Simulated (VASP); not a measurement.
# Mn in VASP: single point with r2SCAN

Aim: the single point of Mn with r2SCAN.

All numbers are computed with VASP 6.6.1; they aren't measurements. Logs are shortened: lines on timing, memory, paths and dates and some standing lists are left out, and cuts for length are marked.

**1. The cell of the first run**

The typed cell holds 4 atoms: a = 4.259 Å, b = 4.259 Å, c = 4.202 Å, α = 90.00°, β = 90.00°, γ = 144.55°.

**2. Single point, r2SCAN**

POSCAR reads:

```
Mn
1.0
    1.2963831327     -4.0564697315      0.0000000000
    1.2963831327      4.0564697315      0.0000000000
    0.0000000000      0.0000000000      4.2015160660
Mn
4
Direct
    0.1163838796      0.8836161204      1.0000157061
    0.6163838796      0.3836161204      0.4999842939
    0.8836161204      0.1163838796     -0.0000157061
    0.3836161204      0.6163838796      0.5000157061
```

INCAR.step1 reads:

```
SYSTEM = Mn
ALGO = Normal ; EDIFF = 1E-4
ENCUT = 520 ; GGA = PE
ISMEAR = 0 ; LASPH = .True.
LCHARG = .False. ; LREAL = .False.
LWAVE = .True. ; NBANDS = 34
NELM = 100 ; PREC = Accurate
SIGMA = 0.1
```

INCAR.step2 reads:

```
SYSTEM = Mn
ALGO = Normal ; EDIFF = 1E-6
ENCUT = 520 ; ISIF = 2
ISMEAR = 0 ; ISTART = 1
LASPH = .True. ; LCHARG = .False.
LMIXTAU = .True. ; LREAL = .False.
LWAVE = .False. ; METAGGA = R2SCAN
NBANDS = 34 ; NELM = 100
PREC = Accurate ; SIGMA = 0.1
```

KPOINTS reads:

```
k-points
0
Gamma
  6 6 4
  0 0 0
```

Potentials or basis: VASP PAW PBE potentials, release 64 (Mn_pv).

On the command line:

```
cat potpaw_PBE.64/Mn_pv/POTCAR > POTCAR
cp INCAR.step1 INCAR
mpirun -np 1 vasp_std > vasp.out
cp INCAR.step2 INCAR
mpirun -np 1 vasp_std > vasp.out
```

OUTCAR:

```text
SYSTEM = Mn
   EDIFF = 1E-6
   ENCUT = 520
   ISIF = 2
   ISMEAR = 0
   ISTART = 1
   LASPH = .True.
   LREAL = .False.
   METAGGA = R2SCAN
   NELM = 100
   PREC = Accurate

 ion  position               nearest neighbor table
   1  0.116  0.884  0.000-   3 1.89   2 2.47   2 2.47   2 2.47   2 2.47   3 2.53   3 2.53   4 3.02
                             4 3.02   4 3.11   4 3.11   4 3.11   4 3.11
   2  0.616  0.384  0.500-   4 1.89   1 2.47   1 2.47   1 2.47   1 2.47   4 2.53   4 2.53   3 3.02
                             3 3.02   3 3.11   3 3.11   3 3.11   3 3.11
   3  0.884  0.116  1.000-   1 1.89   4 2.47   4 2.47   4 2.47   4 2.47   1 2.53   1 2.53   2 3.02
                             2 3.02   2 3.11   2 3.11   2 3.11   2 3.11
   4  0.384  0.616  0.500-   2 1.89   3 2.47   3 2.47   3 2.47   3 2.47   2 2.53   2 2.53   1 3.02
                             1 3.02   1 3.11   1 3.11   1 3.11   1 3.11

  LATTYP: Found a base centered orthorhombic cell.
 ALAT       =     2.5927662654
 B/A-ratio  =     3.1290670398
 C/A-ratio  =     1.6204762157

  Lattice vectors:

 A1 = (   1.2963831327,  -4.0564697315,   0.0000000000)
 A2 = (   1.2963831327,   4.0564697315,   0.0000000000)
 A3 = (   0.0000000000,   0.0000000000,   4.2015160660)

Analysis of symmetry for initial positions (statically):
=====================================================================
 Subroutine PRICEL returns:
 Original cell was already a primitive cell.

 Routine SETGRP: Setting up the symmetry group for a
 base centered orthorhombic supercell.

 Subroutine GETGRP returns: Found  8 space group operations
 (whereof  4 operations were pure point group operations)
 out of a pool of  8 trial point group operations.

The static configuration has the point symmetry C_2h.
 The point group associated with its full space group is D_2h.

Analysis of symmetry for dynamics (positions and initial velocities):
=====================================================================
 Subroutine PRICEL returns:
 Original cell was already a primitive cell.

 Routine SETGRP: Setting up the symmetry group for a
 base centered orthorhombic supercell.

 Subroutine GETGRP returns: Found  8 space group operations
 (whereof  4 operations were pure point group operations)
 out of a pool of  8 trial point group operations.

The dynamic configuration has the point symmetry C_2h.
 The point group associated with its full space group is D_2h.

[... 99 lines left out ...]
   LASPH  =      T    aspherical Exc in radial PAW
   ENCUT  =  520.0 eV  38.22 Ry    6.18 a.u.   7.92  7.92  7.81*2*pi/ulx,y,z
   NELM   =    100;   NELMIN=  2; NELMDL=  0     # of ELM steps
   EDIFF  = 0.1E-05   stopping-criterion for ELM
   LREAL  =      F    real-space projection
   EDIFFG = 0.1E-04   stopping-criterion for IOM
   NSW    =      0    number of steps for IOM
   IBRION =     -1    ionic relax: 0-MD 1-quasi-New 2-CG
   NFREE  =      0    steps in history (QN), initial steepest desc. (CG)
   ISIF   =      2    stress and relaxation
   ISYM   =      2    0-nonsym 1-usesym 2-fastsym
   POTIM  = 0.5000    time-step for ionic-motion
   TEBEG  =    0.0;   TEEND  =   0.0 temperature during run
   PSTRESS=    0.0 pullay stress
   NELECT =      52.0000    total number of electrons
   NUPDOWN=      -1.0000    fix difference up-down
   EMIN   =  10.00;   EMAX   =-10.00  energy-range for DOS
   EFERMI =   0.00;   METHOD = LEGACY
   ISMEAR =     0;   SIGMA  =   0.10  broadening in eV -4-tet -1-fermi 0-gaus
   EFERMI_NEDOS =   21; number of points for ismear=-14 and -15
   IALGO  =     38    algorithm
   IMIX   =      4    mixing-type and parameters
     AMIX     =   0.40;   BMIX     =  1.00
     AMIX_MAG =   1.60;   BMIX_MAG =  1.00
  volume/ion in A,a.u.               =      11.05        74.55
  Fermi-wavevector in a.u.,A,eV,Ry     =   1.728370  3.266146 40.644181  2.987263
  Thomas-Fermi vector in A             =   2.803317
   LORBIT       =      0    0 simple, 1 ext, 2 COOP (PROOUT), +10 PAW based schemes
   METAGGA = R2SCAN    functional components
   LHFCALC =     F    Hartree Fock is set to
   AEXX    =    0.0000 exact exchange contribution
   IVDW    =     0    specifies the selected vdW correction
   LEPSILON=     F    determine dielectric tensor
   LRPA    =     F    only Hartree local field effects (RPA)
 non-spin polarized calculation
 Gauss-broadening in eV      SIGMA  =   0.10
  energy-cutoff  :      520.00
  volume of cell :       44.19
 maximum number of plane-waves:      1202
   NGX = 15   NGY = 15   NGZ = 15

 number of electron      52.0000008 magnetization

 Free energy of the ion-electron system (eV)
  ---------------------------------------------------
  ext. energy  EPLUGINS =         0.00000000
  ---------------------------------------------------
  free energy    TOTEN  =       -55.64647684 eV

  energy without entropy =      -55.62894868  energy(sigma->0) =      -55.63771276

 E-fermi :  10.2175     XC(G=0): -15.0678

 val. band max:       10.1929305424   @ k =  -0.1667   0.1667   0.0000
 cond. band min:      10.2235008622   @ k =  -0.1667   0.1667   0.5000
 fundamental gap:      0.0305703198
 Fermi energy:        10.2174666744

 k-point     1 :       0.0000    0.0000    0.0000
  band No.  band energies     occupation
      1     -40.9669      2.00000
      2     -40.8256      2.00000
      3     -40.0191      2.00000
      4     -39.6473      2.00000
      5     -39.5882      2.00000
      6     -39.4148      2.00000
[... 877 lines left out ...]
     33      12.5004      0.00000
     34      12.8767      0.00000

 [... further k-points ...]

------------------------ aborting loop because EDIFF is reached ----------------------------------------

  FORCE on cell =-STRESS in cart. coord.  units (eV):
  Direction    XX          YY          ZZ          XY          YZ          ZX
  --------------------------------------------------------------------------------------
  -------------------------------------------------------------------------------------
  Total       -0.1988866      4.1301162     -0.0414302      0.0000000      0.0000000      0.0000000
  in kB       -7.2110507    149.7459948     -1.5021389      0.0000000      0.0000000      0.0000000
  external PRESSURE =      47.0109351 kB  Pullay stress =       0.0000000 kB

 VOLUME and BASIS-vectors are now :
 -----------------------------------------------------------------------------
  energy-cutoff  :      520.00
  volume of cell :       44.19
      direct lattice vectors                 reciprocal lattice vectors
     1.296383133 -4.056469732  0.000000000     0.385688449 -0.123259887  0.000000000
     1.296383133  4.056469732  0.000000000     0.385688449  0.123259887  0.000000000
     0.000000000  0.000000000  4.201516066     0.000000000  0.000000000  0.238009324

 POSITION                                       TOTAL-FORCE (eV/Angst)
 -----------------------------------------------------------------------------------
      1.29638      3.11225      0.00007         0.000000     -1.151528     -0.000526
      1.29638     -0.94422      2.10069         0.000000     -1.151528      0.000526
      1.29638     -3.11225      4.20145         0.000000      1.151528      0.000526
      1.29638      0.94422      2.10082         0.000000      1.151528     -0.000526
 -----------------------------------------------------------------------------------
    total drift:                               -0.000000      0.000000      0.000000

  FREE ENERGIE OF THE ION-ELECTRON SYSTEM (eV)
  ---------------------------------------------------
  free  energy   TOTEN  =       -55.6464768351 eV

  energy  without entropy=      -55.6289486840  energy(sigma->0) =      -55.63771276
```

Run time: 95 s. Hardware: 1 thread of Intel Xeon 6975P-C (Granite Rapids), shared host; peak memory 0.2 GiB.

Results:

```
Free energy            : -55.6465 eV
Pressure               : 4.7 GPa
Largest force          : 1.152 eV/Å
Band gap on the k mesh : zero (bands 26 and 27 overlap by 1.31 eV)
```

Forces on the atoms (eV/Å):
```
Mn   0.000 -1.152 -0.001
Mn   0.000 -1.152  0.001
Mn   0.000  1.152  0.001
Mn   0.000  1.152 -0.001
```

Stress tensor (GPa, compression positive):
```
-0.72  0.00  0.00
 0.00 14.97  0.00
 0.00  0.00 -0.15
```

Caveat: the k points lie up to 0.42 Å⁻¹ apart, too coarse for converged energies and pressures of a metal; atoms lie so close that the PAW spheres overlap strongly, which falsifies energies and pressures; the PAW data sets were made with another functional, which shifts forces and pressure a little; the run has no spin polarisation.
